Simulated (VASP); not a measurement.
# TiN (Fm-3m) in VASP: single point with PBEsol+D4

Aim: the single point of TiN with PBEsol+D4.

Everything below comes from runs of VASP 6.6.1. Logs are shortened: lines on timing, memory, paths and dates and some standing lists are left out, and cuts for length are marked.

**1. The cell of the first run**

It takes space group Fm-3m (No. 225, cubic). Conventional cell: a = 4.210 Å, b = 4.210 Å, c = 4.210 Å, α = 90.00°, β = 90.00°, γ = 90.00°. Ti (site symmetry m-3m) has 6 N at 2.10 Å within 2.8 Å. N (site symmetry m-3m) has 6 Ti at 2.10 Å within 2.8 Å.

**2. Single point, PBEsol+D4**

File INCAR:

```
SYSTEM = TiN
ALGO = Normal
EDIFF = 1E-6
ENCUT = 600
GGA = PS
GGA_COMPAT = .False.
ISIF = 2
ISMEAR = 0
IVDW = 13
LASPH = .True.
LCHARG = .False.
LREAL = .False.
LWAVE = .False.
NBANDS = 16
NELM = 120
PREC = Accurate
SIGMA = 0.1
```

File KPOINTS:

```
k-points
0
Gamma
  8 8 8
  0 0 0
```

File POSCAR:

```
TiN
1.0
    0.0000000000      2.1050000000      2.1050000000
    2.1050000000      0.0000000000      2.1050000000
    2.1050000000      2.1050000000      0.0000000000
Ti N
1 1
Direct
    0.0000000000      0.0000000000      0.0000000000
    0.5000000000      0.5000000000      0.5000000000
```

Potentials or basis: VASP PAW PBE potentials, release 64 (Ti_sv, N).

Launch:

```
cat potpaw_PBE.64/Ti_sv/POTCAR potpaw_PBE.64/N/POTCAR > POTCAR
mpirun -np 1 vasp_std > vasp.out
```

OUTCAR:

```text
SYSTEM = TiN
   EDIFF = 1E-6
   ENCUT = 600
   GGA = PS
   ISIF = 2
   ISMEAR = 0
   IVDW = 13
   LASPH = .True.
   LREAL = .False.
   NELM = 120
   PREC = Accurate

 ion  position               nearest neighbor table
   1  0.000  0.000  0.000-   2 2.10   2 2.10   2 2.10   2 2.10   2 2.10   2 2.10
   2  0.500  0.500  0.500-   1 2.10   1 2.10   1 2.10   1 2.10   1 2.10   1 2.10

  LATTYP: Found a face centered cubic cell.
 ALAT       =     4.2100000000

  Lattice vectors:

 A1 = (   0.0000000000,   2.1050000000,   2.1050000000)
 A2 = (   2.1050000000,   0.0000000000,   2.1050000000)
 A3 = (   2.1050000000,   2.1050000000,   0.0000000000)

Analysis of symmetry for initial positions (statically):
=====================================================================
 Subroutine PRICEL returns:
 Original cell was already a primitive cell.

 Routine SETGRP: Setting up the symmetry group for a
 face centered cubic supercell.

 Subroutine GETGRP returns: Found 48 space group operations
 (whereof 48 operations were pure point group operations)
 out of a pool of 48 trial point group operations.

The static configuration has the point symmetry O_h .

Analysis of symmetry for dynamics (positions and initial velocities):
=====================================================================
 Subroutine PRICEL returns:
 Original cell was already a primitive cell.

 Routine SETGRP: Setting up the symmetry group for a
 face centered cubic supercell.

 Subroutine GETGRP returns: Found 48 space group operations
 (whereof 48 operations were pure point group operations)
 out of a pool of 48 trial point group operations.

The dynamic configuration has the point symmetry O_h .

 Subroutine INISYM returns: Found 48 space group operations
 (whereof 48 operations are pure point group operations),
 and found     1 'primitive' translations

----------------------------------------------------------------------------------------

                                     Primitive cell

  volume of cell :      18.6546

  direct lattice vectors                    reciprocal lattice vectors
     0.000000000  2.105000000  2.105000000    -0.237529691  0.237529691  0.237529691
     2.105000000  0.000000000  2.105000000     0.237529691 -0.237529691  0.237529691
     2.105000000  2.105000000  0.000000000     0.237529691  0.237529691 -0.237529691

  length of vectors
     2.976919549  2.976919549  2.976919549     0.411413493  0.411413493  0.411413493

  position of ions in fractional coordinates (direct lattice)
     0.000000000  0.000000000  0.000000000
     0.500000000  0.500000000  0.500000000

  ion indices of the primitive-cell ions
   primitive index   ion index
                 1           1
                 2           2

----------------------------------------------------------------------------------------

 KPOINTS: k-points

Automatic generation of k-mesh.
 Grid dimensions read from file:
 generate k-points for:    8    8    8

 Generating k-lattice:

  Cartesian coordinates                     Fractional coordinates (reciprocal lattice)
    -0.029691211  0.029691211  0.029691211     0.125000000  0.000000000  0.000000000
     0.029691211 -0.029691211  0.029691211     0.000000000  0.125000000  0.000000000
     0.029691211  0.029691211 -0.029691211     0.000000000  0.000000000  0.125000000

  Length of vectors
     0.051426687  0.051426687  0.051426687

  Shift w.r.t. Gamma in fractional coordinates (k-lattice)
     0.000000000  0.000000000  0.000000000

 Subroutine IBZKPT returns following result:
 ===========================================

 Found     29 irreducible k-points:

 Following reciprocal coordinates:
            Coordinates               Weight
  0.000000  0.000000  0.000000      1.000000
  0.125000  0.000000  0.000000      8.000000
  0.250000  0.000000  0.000000      8.000000
  0.375000  0.000000  0.000000      8.000000
  0.500000  0.000000  0.000000      4.000000
  0.125000  0.125000  0.000000      6.000000
[... 16 lines left out ...]
  0.500000  0.250000  0.125000     48.000000
 -0.375000  0.250000  0.125000     24.000000
 [... further k-points ...]
   k-points           NKPTS =     29   k-points in BZ     NKDIM =     29   number of bands    NBANDS=     16
   number of dos      NEDOS =    301   number of ions     NIONS =      2
   total plane-waves  NPLWV =  13824
   dimension x,y,z NGX =    24 NGY =   24 NGZ =   24
   dimension x,y,z NGXF=    48 NGYF=   48 NGZF=   48
   ions per type =               1   1
   NGX,Y,Z   is equivalent  to a cutoff of  13.40, 13.40, 13.40 a.u.
   NGXF,Y,Z  is equivalent  to a cutoff of  26.81, 26.81, 26.81 a.u.
 SYSTEM =  TiN
   PREC   = accura    normal or accurate (medium, high low for compatibility)
   ISTART =      0    job   : 0-new  1-cont  2-samecut
   ICHARG =      2    charge: 1-file 2-atom 10-const
   ISPIN  =      1    spin polarized calculation?
   LNONCOLLINEAR =      F non collinear calculations
   LSORBIT =      F    spin-orbit coupling
   LASPH  =      T    aspherical Exc in radial PAW
   ENCUT  =  600.0 eV  44.10 Ry    6.64 a.u.   5.95  5.95  5.95*2*pi/ulx,y,z
   NELM   =    120;   NELMIN=  2; NELMDL= -5     # of ELM steps
   EDIFF  = 0.1E-05   stopping-criterion for ELM
   LREAL  =      F    real-space projection
   EDIFFG = 0.1E-04   stopping-criterion for IOM
   NSW    =      0    number of steps for IOM
   IBRION =     -1    ionic relax: 0-MD 1-quasi-New 2-CG
   NFREE  =      0    steps in history (QN), initial steepest desc. (CG)
   ISIF   =      2    stress and relaxation
   ISYM   =      2    0-nonsym 1-usesym 2-fastsym
   POTIM  = 0.5000    time-step for ionic-motion
   TEBEG  =    0.0;   TEEND  =   0.0 temperature during run
   PSTRESS=    0.0 pullay stress
   NELECT =      17.0000    total number of electrons
   NUPDOWN=      -1.0000    fix difference up-down
   EMIN   =  10.00;   EMAX   =-10.00  energy-range for DOS
   EFERMI =   0.00;   METHOD = LEGACY
   ISMEAR =     0;   SIGMA  =   0.10  broadening in eV -4-tet -1-fermi 0-gaus
   EFERMI_NEDOS =   21; number of points for ismear=-14 and -15
   IALGO  =     38    algorithm
   IMIX   =      4    mixing-type and parameters
     AMIX     =   0.40;   BMIX     =  1.00
     AMIX_MAG =   1.60;   BMIX_MAG =  1.00
  volume/ion in A,a.u.               =       9.33        62.94
  Fermi-wavevector in a.u.,A,eV,Ry     =   1.587190  2.999355 34.275436  2.519173
  Thomas-Fermi vector in A             =   2.686386
   LORBIT       =      0    0 simple, 1 ext, 2 COOP (PROOUT), +10 PAW based schemes
   GGA     = PS    functional components
   LHFCALC =     F    Hartree Fock is set to
   AEXX    =    0.0000 exact exchange contribution
   IVDW    =    13    specifies the selected vdW correction
   LEPSILON=     F    determine dielectric tensor
   LRPA    =     F    only Hartree local field effects (RPA)
 non-spin polarized calculation
 Gauss-broadening in eV      SIGMA  =   0.10
  energy-cutoff  :      600.00
  volume of cell :       18.65
 maximum number of plane-waves:       636
   NGX = 11   NGY = 11   NGZ = 11

 number of electron      16.9999999 magnetization

 Free energy of the ion-electron system (eV)
  ---------------------------------------------------
  ext. energy  EPLUGINS =         0.00000000
  ---------------------------------------------------
  free energy    TOTEN  =       -20.77248999 eV

  energy without entropy =      -20.76399281  energy(sigma->0) =      -20.76824140

 E-fermi :  11.6340     XC(G=0): -13.3472

 val. band max:       11.6296753194   @ k =   0.3750   0.1250   0.0000
 cond. band min:      11.6571596425   @ k =  -0.3750   0.3750   0.1250
 fundamental gap:      0.0274843230
 Fermi energy:        11.6339670140

 k-point     1 :       0.0000    0.0000    0.0000
  band No.  band energies     occupation
      1     -45.9461      2.00000
      2     -22.0097      2.00000
      3     -22.0097      2.00000
      4     -22.0097      2.00000
      5      -5.5662      2.00000
      6       9.5633      2.00000
[... 8 lines left out ...]
     15      24.7414      0.00000
     16      31.6508      0.00000

 k-point     2 :       0.1250    0.0000    0.0000
  band No.  band energies     occupation
      1     -45.9301      2.00000
      2     -22.1198      2.00000
      3     -22.0187      2.00000
      4     -22.0187      2.00000
      5      -5.2525      2.00000
      6       8.1508      2.00000
[... 8 lines left out ...]
     15      24.9342      0.00000
     16      31.1594      0.00000

 k-point     3 :       0.2500    0.0000    0.0000
  band No.  band energies     occupation
      1     -45.8913      2.00000
      2     -22.3778      2.00000
      3     -22.0404      2.00000
      4     -22.0404      2.00000
      5      -4.4322      2.00000
      6       5.9733      2.00000
[... 8 lines left out ...]
     15      24.6594      0.00000
     16      29.3587      0.00000

 k-point     4 :       0.3750    0.0000    0.0000
  band No.  band energies     occupation
      1     -45.8521      2.00000
      2     -22.6257      2.00000
      3     -22.0618      2.00000
      4     -22.0618      2.00000
      5      -3.4571      2.00000
      6       4.1362      2.00000
[... 8 lines left out ...]
     15      25.0211      0.00000
     16      27.2133      0.00000
[... 324 lines left out ...]
 k-point    22 :       0.3750    0.2500    0.1250
  band No.  band energies     occupation
      1     -45.8625      2.00000
      2     -22.4241      2.00000
      3     -22.1672      2.00000
      4     -22.0765      2.00000
      5      -4.0795      2.00000
      6       5.1614      2.00000
[... 8 lines left out ...]
     15      24.7349      0.00000
     16      26.9568      0.00000

 k-point    23 :       0.5000    0.2500    0.1250
  band No.  band energies     occupation
      1     -45.8311      2.00000
      2     -22.5529      2.00000
      3     -22.2314      2.00000
      4     -22.1100      2.00000
      5      -3.5401      2.00000
      6       4.5828      2.00000
[... 8 lines left out ...]
     15      24.3748      0.00000
     16      25.8295      0.00000

 k-point    24 :      -0.3750    0.2500    0.1250
  band No.  band energies     occupation
      1     -45.8180      2.00000
      2     -22.6086      2.00000
      3     -22.2479      2.00000
      4     -22.1307      2.00000
      5      -3.3049      2.00000
      6       4.3449      2.00000
[... 8 lines left out ...]
     15      24.6048      0.00000
     16      25.5648      0.00000

 [... further k-points ...]

------------------------ aborting loop because EDIFF is reached ----------------------------------------

  DFT-D4 for vdW energy calculation

  Edisp (eV):   -0.37307

  FORCE on cell =-STRESS in cart. coord.  units (eV):
  Direction    XX          YY          ZZ          XY          YZ          ZX
  --------------------------------------------------------------------------------------
  -------------------------------------------------------------------------------------
  Total      -0.55591    -0.55591    -0.55591     0.00000     0.00000    -0.00000
  in kB     -47.74513   -47.74513   -47.74513     0.00000     0.00000    -0.00000
  external pressure =      -47.75 kB  Pullay stress =        0.00 kB

 VOLUME and BASIS-vectors are now :
 -----------------------------------------------------------------------------
  energy-cutoff  :      600.00
  volume of cell :       18.65
      direct lattice vectors                 reciprocal lattice vectors
     0.000000000  2.105000000  2.105000000    -0.237529691  0.237529691  0.237529691
     2.105000000  0.000000000  2.105000000     0.237529691 -0.237529691  0.237529691
     2.105000000  2.105000000  0.000000000     0.237529691  0.237529691 -0.237529691

 POSITION                                       TOTAL-FORCE (eV/Angst)
 -----------------------------------------------------------------------------------
      0.00000      0.00000      0.00000         0.000000      0.000000      0.000000
      2.10500      2.10500      2.10500         0.000000     -0.000000      0.000000
 -----------------------------------------------------------------------------------
    total drift:                                0.000000     -0.000000     -0.000000

  FREE ENERGIE OF THE ION-ELECTRON SYSTEM (eV)
  ---------------------------------------------------
  free  energy   TOTEN  =       -21.1455578297 eV

  energy  without entropy=      -21.1370606440  energy(sigma->0) =      -21.14130924
```

Wall time 10 s (1 thread of Intel Xeon (Emerald Rapids), shared host); peak memory 0.14 GiB.

Results:

- Free energy: -21.1456 eV
- Pressure: -4.8 GPa
- Band gap on the k mesh: zero (an odd number of electrons rules out a gap without spin polarisation)
- Dispersion energy per atom: -0.187 eV

Caveat: the cell stands under tension; the PAW data sets were made with another functional, which shifts forces and pressure a little; an odd number of electrons without spin polarisation forces a metal; a magnetic or distorted state may lie lower.

The gap in the log of VASP goes by the Fermi energy; the results here count the filled bands.